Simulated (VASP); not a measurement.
# Te2Mo in VASP: notebook

The runs below take Te2Mo through single point, with PBE.

Everything below comes from runs of VASP 6.6.1. Logs are shortened: lines on timing, memory, paths and dates and some standing lists are left out, and cuts for length are marked.

## 1. The cell of the first run

The typed cell holds 6 atoms: a = 3.473 Å, b = 3.473 Å, c = 13.773 Å, α = 90.00°, β = 90.00°, γ = 120.00°.

## 2. Single point, PBE

INCAR

```
ALGO = Normal
EDIFF = 1E-6
ENCUT = 500
GGA = PE
GGA_COMPAT = F
ISIF = 2
ISMEAR = -1
LASPH = T
LCHARG = T
LELF = T
LREAL = F
LVHAR = T
LWAVE = F
NBANDS = 35
NELM = 120
PREC = Accurate
SIGMA = 0.01
```

KPOINTS

```
k-points
0
Gamma
  9 9 2
```

POSCAR

```
Te2Mo
1.0
    3.4730397830      0.0000000000      0.0000000000
   -1.7365198915      3.0077406805      0.0000000000
    0.0000000000      0.0000000000     13.7729284451
Te Mo
4 2
Direct
    0.3341001441      0.6661083869      0.6166629198
    0.6661083869      0.3341001438      0.1166629196
    0.6658998562      0.3338916131      0.3833370806
    0.3338916134      0.6658998562      0.8833370808
    0.3337470891      0.6662529112      0.2500000001
    0.6662529112      0.3337470888      0.7500000003
```

Potentials or basis: VASP PAW PBE potentials, release 64 (Te, Mo_sv).

Command:

```console
cat potpaw_PBE.64/Te/POTCAR potpaw_PBE.64/Mo_sv/POTCAR > POTCAR
mpirun -np 1 vasp_std > vasp.out
```

OUTCAR:

```text
EDIFF = 1E-6
   ENCUT = 500
   GGA = PE
   ISIF = 2
   ISMEAR = -1
   LASPH = T
   LREAL = F
   NELM = 120
   PREC = Accurate

 ion  position               nearest neighbor table
   1  0.334  0.666  0.617-   6 2.71   6 2.72   6 2.72   4 3.67
   2  0.666  0.334  0.117-   5 2.71   5 2.72   5 2.72   3 3.67
   3  0.666  0.334  0.383-   5 2.71   5 2.72   5 2.72   2 3.67
   4  0.334  0.666  0.883-   6 2.71   6 2.72   6 2.72   1 3.67
   5  0.334  0.666  0.250-   2 2.71   3 2.71   3 2.72   2 2.72   2 2.72   3 2.72
   6  0.666  0.334  0.750-   4 2.71   1 2.71   1 2.72   4 2.72   4 2.72   1 2.72

  LATTYP: Found a hexagonal cell.
 ALAT       =     3.4730397830
 C/A-ratio  =     3.9656696455

  Lattice vectors:

 A1 = (   3.4730397830,   0.0000000000,   0.0000000000)
 A2 = (  -1.7365198915,   3.0077406805,   0.0000000000)
 A3 = (   0.0000000000,   0.0000000000,  13.7729284451)

Analysis of symmetry for initial positions (statically):
=====================================================================
 Subroutine PRICEL returns:
 Original cell was already a primitive cell.

 Routine SETGRP: Setting up the symmetry group for a
 hexagonal supercell.

 Subroutine GETGRP returns: Found  4 space group operations
 (whereof  2 operations were pure point group operations)
 out of a pool of 24 trial point group operations.

The static configuration has the point symmetry S_2 .
 The point group associated with its full space group is C_2h.

Analysis of symmetry for dynamics (positions and initial velocities):
=====================================================================
 Subroutine PRICEL returns:
 Original cell was already a primitive cell.

 Routine SETGRP: Setting up the symmetry group for a
 hexagonal supercell.

 Subroutine GETGRP returns: Found  4 space group operations
 (whereof  2 operations were pure point group operations)
 out of a pool of 24 trial point group operations.

The dynamic configuration has the point symmetry S_2 .
 The point group associated with its full space group is C_2h.

 Subroutine INISYM returns: Found  4 space group operations
 (whereof  2 operations are pure point group operations),
 and found     1 'primitive' translations

----------------------------------------------------------------------------------------

                                     Primitive cell

  volume of cell :     143.8721

  direct lattice vectors                    reciprocal lattice vectors
     3.473039783  0.000000000  0.000000000     0.287932204  0.166237736  0.000000000
    -1.736519891  3.007740680  0.000000000     0.000000000  0.332475471  0.000000000
     0.000000000  0.000000000 13.772928445     0.000000000  0.000000000  0.072606200

  length of vectors
     3.473039783  3.473039783 13.772928445     0.332475471  0.332475471  0.072606200

  position of ions in fractional coordinates (direct lattice)
     0.334100144  0.666108387  0.616662920
     0.666108387  0.334100144  0.116662920
     0.665899856  0.333891613  0.383337081
     0.333891613  0.665899856  0.883337081
     0.333747089  0.666252911  0.250000000
     0.666252911  0.333747089  0.750000000

  ion indices of the primitive-cell ions
   primitive index   ion index
                 1           1
                 2           2
                 3           3
                 4           4
                 5           5
                 6           6

----------------------------------------------------------------------------------------

 KPOINTS: k-points

Automatic generation of k-mesh.
 Grid dimensions read from file:
 generate k-points for:    9    9    2

 Generating k-lattice:

  Cartesian coordinates                     Fractional coordinates (reciprocal lattice)
     0.031992467  0.018470860  0.000000000     0.111111111 -0.000000000  0.000000000
     0.000000000  0.036941719  0.000000000     0.000000000  0.111111111  0.000000000
     0.000000000  0.000000000  0.036303100     0.000000000  0.000000000  0.500000000

  Length of vectors
     0.036941719  0.036941719  0.036303100

  Shift w.r.t. Gamma in fractional coordinates (k-lattice)
     0.000000000  0.000000000  0.000000000

 Subroutine IBZKPT returns following result:
 ===========================================

 Found     50 irreducible k-points:

 Following reciprocal coordinates:
            Coordinates               Weight
  0.000000  0.000000  0.000000      1.000000
  0.111111 -0.000000  0.000000      4.000000
 -0.111111  0.111111  0.000000      2.000000
  0.222222 -0.000000  0.000000      4.000000
 -0.222222  0.222222  0.000000      2.000000
  0.333333 -0.000000  0.000000      4.000000
[... 16 lines left out ...]
 -0.222222 -0.444444  0.000000      4.000000
  0.444444  0.333333  0.000000      4.000000
 [... further k-points ...]
   k-points           NKPTS =     50   k-points in BZ     NKDIM =     50   number of bands    NBANDS=     35
   number of dos      NEDOS =    301   number of ions     NIONS =      6
   total plane-waves  NPLWV =  78400
   dimension x,y,z NGX =    28 NGY =   28 NGZ =  100
   dimension x,y,z NGXF=    56 NGYF=   56 NGZF=  200
   ions per type =               4   2
   NGX,Y,Z   is equivalent  to a cutoff of  13.40, 13.40, 12.07 a.u.
   NGXF,Y,Z  is equivalent  to a cutoff of  26.81, 26.81, 24.14 a.u.
 SYSTEM =  unknown system
   PREC   = accura    normal or accurate (medium, high low for compatibility)
   ISTART =      0    job   : 0-new  1-cont  2-samecut
   ICHARG =      2    charge: 1-file 2-atom 10-const
   ISPIN  =      1    spin polarized calculation?
   LNONCOLLINEAR =      F non collinear calculations
   LSORBIT =      F    spin-orbit coupling
   LASPH  =      T    aspherical Exc in radial PAW
   ENCUT  =  500.0 eV  36.75 Ry    6.06 a.u.   6.33  6.33 25.11*2*pi/ulx,y,z
   NELM   =    120;   NELMIN=  2; NELMDL= -5     # of ELM steps
   EDIFF  = 0.1E-05   stopping-criterion for ELM
   LREAL  =      F    real-space projection
   EDIFFG = 0.1E-04   stopping-criterion for IOM
   NSW    =      0    number of steps for IOM
   IBRION =     -1    ionic relax: 0-MD 1-quasi-New 2-CG
   NFREE  =      0    steps in history (QN), initial steepest desc. (CG)
   ISIF   =      2    stress and relaxation
   ISYM   =      2    0-nonsym 1-usesym 2-fastsym
   POTIM  = 0.5000    time-step for ionic-motion
   TEBEG  =    0.0;   TEEND  =   0.0 temperature during run
   PSTRESS=    0.0 pullay stress
   NELECT =      52.0000    total number of electrons
   NUPDOWN=      -1.0000    fix difference up-down
   EMIN   =  10.00;   EMAX   =-10.00  energy-range for DOS
   EFERMI =   0.00;   METHOD = LEGACY
   ISMEAR =    -1;   SIGMA  =   0.01  broadening in eV -4-tet -1-fermi 0-gaus
   EFERMI_NEDOS =   21; number of points for ismear=-14 and -15
   IALGO  =     38    algorithm
   IMIX   =      4    mixing-type and parameters
     AMIX     =   0.40;   BMIX     =  1.00
     AMIX_MAG =   1.60;   BMIX_MAG =  1.00
  volume/ion in A,a.u.               =      23.98       161.82
  Fermi-wavevector in a.u.,A,eV,Ry     =   1.166139  2.203684 18.502305  1.359881
  Thomas-Fermi vector in A             =   2.302656
   LORBIT       =      0    0 simple, 1 ext, 2 COOP (PROOUT), +10 PAW based schemes
   GGA     = PE    functional components
   LHFCALC =     F    Hartree Fock is set to
   AEXX    =    0.0000 exact exchange contribution
   IVDW    =     0    specifies the selected vdW correction
   LEPSILON=     F    determine dielectric tensor
   LRPA    =     F    only Hartree local field effects (RPA)
 non-spin polarized calculation
  energy-cutoff  :      500.00
  volume of cell :      143.87
 maximum number of plane-waves:      3671
 NGX is ok and might be reduce to    28

 number of electron      51.9999997 magnetization

 Free energy of the ion-electron system (eV)
  ---------------------------------------------------
  ext. energy  EPLUGINS =         0.00000000
  ---------------------------------------------------
  free energy    TOTEN  =       -35.87059570 eV

  energy without entropy =      -35.87059570  energy(sigma->0) =      -35.87059570

 E-fermi :   9.0397     XC(G=0): -10.6889

 val. band max:        8.6733574543   @ k =   0.3333   0.3333   0.0000
 cond. band min:       9.3734276341   @ k =  -0.2222   0.4444   0.0000
 fundamental gap:      0.7000701798
 Fermi energy:         9.0396804710

 k-point     1 :       0.0000    0.0000    0.0000
  band No.  band energies     occupation
      1     -52.0983      2.00000
      2     -52.0982      2.00000
      3     -26.2876      2.00000
      4     -26.2875      2.00000
      5     -26.1230      2.00000
      6     -26.1230      2.00000
[... 27 lines left out ...]
     34      12.2163      0.00000
     35      14.6439      0.00000

 k-point     2 :       0.1111   -0.0000    0.0000
  band No.  band energies     occupation
      1     -52.0969      2.00000
      2     -52.0969      2.00000
      3     -26.2838      2.00000
      4     -26.2838      2.00000
      5     -26.1390      2.00000
      6     -26.1390      2.00000
[... 27 lines left out ...]
     34      12.0723      0.00000
     35      15.1694      0.00000

 k-point     3 :      -0.1111    0.1111    0.0000
  band No.  band energies     occupation
      1     -52.0969      2.00000
      2     -52.0969      2.00000
      3     -26.2838      2.00000
      4     -26.2838      2.00000
      5     -26.1404      2.00000
      6     -26.1404      2.00000
[... 27 lines left out ...]
     34      12.0441      0.00000
     35      15.1685      0.00000
[... 723 lines left out ...]
 k-point    23 :      -0.2222   -0.4444    0.0000
  band No.  band energies     occupation
      1     -52.0859      2.00000
      2     -52.0859      2.00000
      3     -26.2531      2.00000
      4     -26.2531      2.00000
      5     -26.2470      2.00000
      6     -26.2470      2.00000
[... 27 lines left out ...]
     34      13.0656      0.00000
     35      13.1131      0.00000

 k-point    24 :       0.4444    0.3333    0.0000
  band No.  band energies     occupation
      1     -52.0859      2.00000
      2     -52.0859      2.00000
      3     -26.2531      2.00000
      4     -26.2531      2.00000
      5     -26.2481      2.00000
      6     -26.2481      2.00000
[... 27 lines left out ...]
     34      13.0674      0.00000
     35      13.1203      0.00000

 [... further k-points ...]

------------------------ aborting loop because EDIFF is reached ----------------------------------------

  FORCE on cell =-STRESS in cart. coord.  units (eV):
  Direction    XX          YY          ZZ          XY          YZ          ZX
  --------------------------------------------------------------------------------------
  -------------------------------------------------------------------------------------
  Total        3.9954125      3.9064131      2.4635621     -0.0770758      0.0129249      0.0074622
  in kB       44.4934176     43.5023087     27.4345384     -0.8583255      0.1439337      0.0831002
  external PRESSURE =      38.4767549 kB  Pullay stress =       0.0000000 kB

 VOLUME and BASIS-vectors are now :
 -----------------------------------------------------------------------------
  energy-cutoff  :      500.00
  volume of cell :      143.87
      direct lattice vectors                 reciprocal lattice vectors
     3.473039783  0.000000000  0.000000000     0.287932204  0.166237736  0.000000000
    -1.736519891  3.007740680  0.000000000     0.000000000  0.332475471  0.000000000
     0.000000000  0.000000000 13.772928445     0.000000000  0.000000000  0.072606200

 POSITION                                       TOTAL-FORCE (eV/Angst)
 -----------------------------------------------------------------------------------
      0.00363      2.00348      8.49325        -0.040353      0.020592      0.116818
      1.73325      1.00489      1.60679         0.038010     -0.024651      0.116818
      1.73289      1.00426      5.27967         0.040353     -0.020592     -0.116818
      0.00327      2.00285     12.16614        -0.038010      0.024651     -0.116818
      0.00216      2.00392      3.44323        -0.076725      0.044297      0.000000
      1.73436      1.00382     10.32970         0.076725     -0.044297     -0.000000
 -----------------------------------------------------------------------------------
    total drift:                                0.000001     -0.000003      0.000000

  FREE ENERGIE OF THE ION-ELECTRON SYSTEM (eV)
  ---------------------------------------------------
  free  energy   TOTEN  =       -35.8705956977 eV

  energy  without entropy=      -35.8705956977  energy(sigma->0) =      -35.87059570
```

Run time: 7.6 min. Hardware: 1 thread of Intel Xeon 8259CL, shared host; peak memory 0.38 GiB.

What came out:

| Item | Value |
| --- | --- |
| Free energy | -35.8706 eV |
| Pressure | 3.8 GPa |
| Largest force | 0.125 eV/Å |
| Band gap on the k mesh | 0.70 eV (least direct gap 0.95 eV) |

Forces in eV/Å, atoms in the order of the input:
```
Te  -0.040  0.021  0.117
Te   0.038 -0.025  0.117
Te   0.040 -0.021 -0.117
Te  -0.038  0.025 -0.117
Mo  -0.077  0.044  0.000
Mo   0.077 -0.044  0.000
```

Caveat: the cell stands under pressure; spin-orbit coupling is left out, which moves the levels of the heavy elements. A k mesh can miss the band edges.

## 3. Single point, PBE

INCAR

```
ALGO     = Normal         # electronic algorithm
EDIFF    = 1E-6           # SCF threshold, eV
ENCUT    = 500            # plane-wave cutoff, eV
GGA      = PE             # functional
GGA_COMPAT= F            
ISIF     = 2              # what is computed and relaxed
ISMEAR   = -1             # smearing method
LASPH    = T              # aspherical terms in the spheres
LCHARG   = F              # write CHGCAR
LREAL    = F              # projectors in reciprocal space
LWAVE    = F              # write WAVECAR
NBANDS   = 35             # bands
NELM     = 120            # most SCF steps
PREC     = Accurate       # precision mode
SIGMA    = 0.01           # smearing width, eV
```

KPOINTS is that of step 2.

POSCAR

```
Te2Mo
1.0
    3.4730397830      0.0000000000      0.0000000000
   -1.7365198915      3.0077406805      0.0000000000
    0.0000000000      0.0000000000     13.7729284451
Te Mo
4 2
Direct
    0.3333333333      0.6666666667      0.6195846850
    0.6666666667      0.3333333333      0.1195846850
    0.6666666667      0.3333333333      0.3804153150
    0.3333333333      0.6666666667      0.8804153150
    0.3333333333      0.6666666667      0.2500000000
    0.6666666667      0.3333333333      0.7500000000
```

Potentials or basis: VASP PAW PBE potentials, release 64 (Te, Mo_sv).

Command:

```console
cat potpaw_PBE.64/Te/POTCAR potpaw_PBE.64/Mo_sv/POTCAR > POTCAR
mpirun -np 1 vasp_std > vasp.out
```

It took 2.7 min on 1 thread of Intel Xeon 8481C, shared host; peak memory 0.31 GiB.

The run converged. Its results:

```yaml
Free_energy: -35.8422 eV
Pressure: 6.4 GPa
Largest_force: 0.490 eV/Å
Band_gap_on_the_k_mesh: 0.73 eV (least direct gap 1.11 eV)
```

Forces in eV/Å, atoms in the order of the input:
```
Te   0.000  0.000 -0.490
Te   0.000  0.000 -0.490
Te   0.000  0.000  0.490
Te   0.000  0.000  0.490
Mo   0.000  0.000  0.000
Mo   0.000  0.000  0.000
```

Stress tensor (GPa, compression positive):
```
6.08 0.00 0.00
0.00 6.08 0.00
0.00 0.00 6.91
```

Levels at points of the mesh, in eV from the valence-band top:
| k point | band 23 | band 24 | band 25 | band 26 | band 27 | band 28 | band 29 | band 30 |
| --- | --- | --- | --- | --- | --- | --- | --- | --- |
| (0.00, 0.00, 0.00) | -1.03 | -1.03 | -0.27 | 0.00 | 3.03 | 3.03 | 3.18 | 3.18 |
| (0.00, 0.00, 0.50) | -1.05 | -1.05 | -0.07 | -0.07 | 3.07 | 3.07 | 3.07 | 3.07 |

Caveat: the cell stands under pressure; spin-orbit coupling is left out, which moves the levels of the heavy elements; this functional lacks dispersion, which binds layers or chains, so the pressure and a relaxed spacing across them are unreliable. A k mesh can miss the band edges.
